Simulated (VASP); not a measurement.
# InGa3O3 (P6/mmm) in VASP: single point with PBE

Aim: the single point of InGa3O3 with PBE.

All numbers are computed with VASP 6.6.1; they aren't measurements. Logs are shortened: lines on timing, memory, paths and dates and some standing lists are left out, and cuts for length are marked.

**1. The cell of the first run**

The structure is hexagonal, space group P6/mmm (No. 191). Conventional cell: a = 6.524 Å, b = 6.524 Å, c = 3.651 Å, α = 90.00°, β = 90.00°, γ = 120.00°. Within 4.3 Å of In (site symmetry 6/mmm) lie 6 Ga at 3.26 Å and 2 In at 3.65 Å and 12 O at 3.74 Å. Ga (site symmetry mmm) has 2 O at 1.83 Å within 2.4 Å. O (site symmetry mmm) has 2 Ga at 1.83 Å within 2.4 Å.

The cell was generated, and may not be a known phase.

**2. Single point, PBE**

Contents of INCAR:

```
  PREC = Accurate
  ENCUT = 600
  EDIFF = 1E-6
  ISMEAR = 0
  SIGMA = 0.15
  LREAL = False
  LASPH = True
  NELM = 120
  ALGO = Normal
  ISIF = 2
  LWAVE = False
  LCHARG = False
  GGA = PE
  NBANDS = 44
  GGA_COMPAT = False
```

Contents of KPOINTS:

```
regular mesh
0
Gamma
  3 3 3
```

Contents of POSCAR:

```
InGa3O3
1.0
    6.5242020388      0.0000000000      0.0000000000
   -3.2621010194      5.6501247050      0.0000000000
    0.0000000000      0.0000000000      3.6507571545
In Ga O
1 3 3
Direct
    0.0000000000      0.0000000000      0.5000000000
    0.5000000000      0.0000000000      0.5000000000
    0.0000000000      0.5000000000      0.5000000000
    0.5000000000      0.5000000000      0.5000000000
    0.5000000000      0.0000000000      0.0000000000
    0.0000000000      0.5000000000      0.0000000000
    0.5000000000      0.5000000000      0.0000000000
```

Potentials or basis: VASP PAW PBE potentials, release 64 (In_d, Ga_d, O).

Run with:

```
$ cat potpaw_PBE.64/In_d/POTCAR potpaw_PBE.64/Ga_d/POTCAR potpaw_PBE.64/O/POTCAR > POTCAR
$ mpirun -np 1 vasp_std > vasp.out
```

OUTCAR:

```text
PREC = Accurate
   ENCUT = 600
   EDIFF = 1E-6
   ISMEAR = 0
   LREAL = False
   LASPH = True
   NELM = 120
   ISIF = 2
   GGA = PE

 ion  position               nearest neighbor table
   1  0.000  0.000  0.500-   3 3.26   4 3.26   3 3.26   4 3.26   2 3.26   2 3.26
   2  0.500  0.000  0.500-   5 1.83   5 1.83   1 3.26   1 3.26
   3  0.000  0.500  0.500-   6 1.83   6 1.83   1 3.26   1 3.26
   4  0.500  0.500  0.500-   7 1.83   7 1.83   1 3.26   1 3.26
   5  0.500  0.000  0.000-   2 1.83   2 1.83
   6  0.000  0.500  0.000-   3 1.83   3 1.83
   7  0.500  0.500  0.000-   4 1.83   4 1.83

  LATTYP: Found a hexagonal cell.
 ALAT       =     6.5242020388
 C/A-ratio  =     0.5595714438

  Lattice vectors:

 A1 = (   6.5242020388,   0.0000000000,   0.0000000000)
 A2 = (  -3.2621010194,   5.6501247050,   0.0000000000)
 A3 = (   0.0000000000,   0.0000000000,   3.6507571545)

Analysis of symmetry for initial positions (statically):
=====================================================================
 Subroutine PRICEL returns:
 Original cell was already a primitive cell.

 Routine SETGRP: Setting up the symmetry group for a
 hexagonal supercell.

 Subroutine GETGRP returns: Found 24 space group operations
 (whereof 24 operations were pure point group operations)
 out of a pool of 24 trial point group operations.

The static configuration has the point symmetry D_6h.

Analysis of symmetry for dynamics (positions and initial velocities):
=====================================================================
 Subroutine PRICEL returns:
 Original cell was already a primitive cell.

 Routine SETGRP: Setting up the symmetry group for a
 hexagonal supercell.

 Subroutine GETGRP returns: Found 24 space group operations
 (whereof 24 operations were pure point group operations)
 out of a pool of 24 trial point group operations.

The dynamic configuration has the point symmetry D_6h.

 Subroutine INISYM returns: Found 24 space group operations
 (whereof 24 operations are pure point group operations),
 and found     1 'primitive' translations

----------------------------------------------------------------------------------------

                                     Primitive cell

  volume of cell :     134.5762

  direct lattice vectors                    reciprocal lattice vectors
[... 80 lines left out ...]
   EDIFFG = 0.1E-04   stopping-criterion for IOM
   NSW    =      0    number of steps for IOM
   IBRION =     -1    ionic relax: 0-MD 1-quasi-New 2-CG
   NFREE  =      0    steps in history (QN), initial steepest desc. (CG)
   ISIF   =      2    stress and relaxation
   ISYM   =      2    0-nonsym 1-usesym 2-fastsym
   POTIM  = 0.5000    time-step for ionic-motion
   TEBEG  =    0.0;   TEEND  =   0.0 temperature during run
   PSTRESS=    0.0 pullay stress
   NELECT =      70.0000    total number of electrons
   NUPDOWN=      -1.0000    fix difference up-down
   EMIN   =  10.00;   EMAX   =-10.00  energy-range for DOS
   EFERMI =   0.00;   METHOD = LEGACY
   ISMEAR =     0;   SIGMA  =   0.15  broadening in eV -4-tet -1-fermi 0-gaus
   EFERMI_NEDOS =   21; number of points for ismear=-14 and -15
   IALGO  =     38    algorithm
   IMIX   =      4    mixing-type and parameters
     AMIX     =   0.40;   BMIX     =  1.00
     AMIX_MAG =   1.60;   BMIX_MAG =  1.00
  volume/ion in A,a.u.               =      19.23       129.74
  Fermi-wavevector in a.u.,A,eV,Ry     =   1.316593  2.487999 23.584555  1.733416
  Thomas-Fermi vector in A             =   2.446694
   LORBIT       =      0    0 simple, 1 ext, 2 COOP (PROOUT), +10 PAW based schemes
   GGA     = PE    functional components
   LHFCALC =     F    Hartree Fock is set to
   AEXX    =    0.0000 exact exchange contribution
   IVDW    =     0    specifies the selected vdW correction
   LEPSILON=     F    determine dielectric tensor
   LRPA    =     F    only Hartree local field effects (RPA)
 non-spin polarized calculation
 Gauss-broadening in eV      SIGMA  =   0.15
  energy-cutoff  :      600.00
  volume of cell :      134.58
 maximum number of plane-waves:      4509
 NGX is ok and might be reduce to    54

 number of electron      69.9999967 magnetization

 Free energy of the ion-electron system (eV)
  ---------------------------------------------------
  ext. energy  EPLUGINS =         0.00000000
  ---------------------------------------------------
  free energy    TOTEN  =       -29.26077586 eV

  energy without entropy =      -29.18606859  energy(sigma->0) =      -29.22342223

 E-fermi :   3.1280     XC(G=0):  -9.4550

 val. band max:        3.0792634360   @ k =   0.3333   0.3333   0.3333
 cond. band min:       3.1453436513   @ k =   0.0000   0.0000   0.3333
 fundamental gap:      0.0660802153
 Fermi energy:         3.1280420402

 k-point     1 :       0.0000    0.0000    0.0000
  band No.  band energies     occupation
      1     -15.9857      2.00000
      2     -15.7942      2.00000
      3     -15.7942      2.00000
      4     -11.7306      2.00000
      5     -11.6668      2.00000
      6     -11.6668      2.00000
[... 271 lines left out ...]
     43       8.6204      0.00000
     44       8.6648      0.00000

------------------------ aborting loop because EDIFF is reached ----------------------------------------

  FORCE on cell =-STRESS in cart. coord.  units (eV):
  Direction    XX          YY          ZZ          XY          YZ          ZX
  --------------------------------------------------------------------------------------
  -------------------------------------------------------------------------------------
  Total        0.3474355      0.3474355      0.7690862      0.0000000     -0.0000000      0.0000000
  in kB        4.1363417      4.1363417      9.1562412      0.0000000     -0.0000000      0.0000000
  external PRESSURE =       5.8096415 kB  Pullay stress =       0.0000000 kB

 VOLUME and BASIS-vectors are now :
 -----------------------------------------------------------------------------
  energy-cutoff  :      600.00
  volume of cell :      134.58
      direct lattice vectors                 reciprocal lattice vectors
     6.524202039  0.000000000  0.000000000     0.153275449  0.088493622  0.000000000
    -3.262101019  5.650124705  0.000000000     0.000000000  0.176987244  0.000000000
     0.000000000  0.000000000  3.650757154     0.000000000  0.000000000  0.273915782

 POSITION                                       TOTAL-FORCE (eV/Angst)
 -----------------------------------------------------------------------------------
      0.00000      0.00000      1.82538         0.000000      0.000000      0.000000
      3.26210      0.00000      1.82538         0.000000      0.000000      0.000000
     -1.63105      2.82506      1.82538        -0.000000      0.000000      0.000000
      1.63105      2.82506      1.82538         0.000000      0.000000      0.000000
      3.26210      0.00000      0.00000         0.000000      0.000000      0.000000
     -1.63105      2.82506      0.00000         0.000000      0.000000      0.000000
      1.63105      2.82506      0.00000         0.000000      0.000000      0.000000
 -----------------------------------------------------------------------------------
    total drift:                                0.000000     -0.000000      0.000000

  FREE ENERGIE OF THE ION-ELECTRON SYSTEM (eV)
  ---------------------------------------------------
  free  energy   TOTEN  =       -29.2607758629 eV

  energy  without entropy=      -29.1860685909  energy(sigma->0) =      -29.22342223
```

OSZICAR:

```text
N       E                     dE             d eps       ncg     rms          rms(c)
DAV:   1     0.835234617289E+03    0.83523E+03   -0.36288E+04   548   0.271E+03
DAV:   2     0.145054918062E+03   -0.69018E+03   -0.66202E+03   552   0.682E+02
DAV:   3    -0.222579333502E+02   -0.16731E+03   -0.16140E+03   660   0.245E+02
DAV:   4    -0.366984989510E+02   -0.14441E+02   -0.14284E+02   664   0.721E+01
DAV:   5    -0.371129356264E+02   -0.41444E+00   -0.41353E+00   704   0.127E+01    0.154E+01
DAV:   6    -0.298428022984E+02    0.72701E+01   -0.38835E+01   740   0.453E+01    0.840E+00
DAV:   7    -0.293874560664E+02    0.45535E+00   -0.48224E+00   700   0.163E+01    0.295E+00
DAV:   8    -0.292893048957E+02    0.98151E-01   -0.68286E-01   616   0.497E+00    0.111E+00
DAV:   9    -0.292602682885E+02    0.29037E-01   -0.79787E-02   824   0.276E+00    0.711E-01
DAV:  10    -0.292631148360E+02   -0.28465E-02   -0.34293E-02   692   0.196E+00    0.269E-01
DAV:  11    -0.292605897021E+02    0.25251E-02   -0.93855E-03   768   0.134E+00    0.961E-02
DAV:  12    -0.292607445310E+02   -0.15483E-03   -0.20028E-03   592   0.328E-01    0.380E-02
DAV:  13    -0.292607990957E+02   -0.54565E-04   -0.38041E-04   780   0.146E-01    0.359E-02
DAV:  14    -0.292607752107E+02    0.23885E-04   -0.71451E-05   772   0.722E-02    0.717E-03
DAV:  15    -0.292607758091E+02   -0.59839E-06   -0.16127E-05   604   0.338E-02    0.573E-03
DAV:  16    -0.292607758629E+02   -0.53882E-07   -0.11971E-06   372   0.815E-03
   1 F= -.29260776E+02 E0= -.29223422E+02  d E =-.747073E-01
```

Wall time 76 s (1 thread of Intel Xeon 8481C, shared host); peak memory 0.29 GiB.

What came out:

```yaml
Free_energy: -29.2608 eV
Pressure: 0.6 GPa
Band_gap_on_the_k_mesh: zero (bands 35 and 36 overlap by 0.96 eV)
```

Caveat: the k points lie up to 0.57 Å⁻¹ apart, too coarse for converged energies and pressures of a metal; spin-orbit coupling is left out, which moves the levels of the heavy elements.

The gap in the log of VASP goes by the Fermi energy; the results here count the filled bands.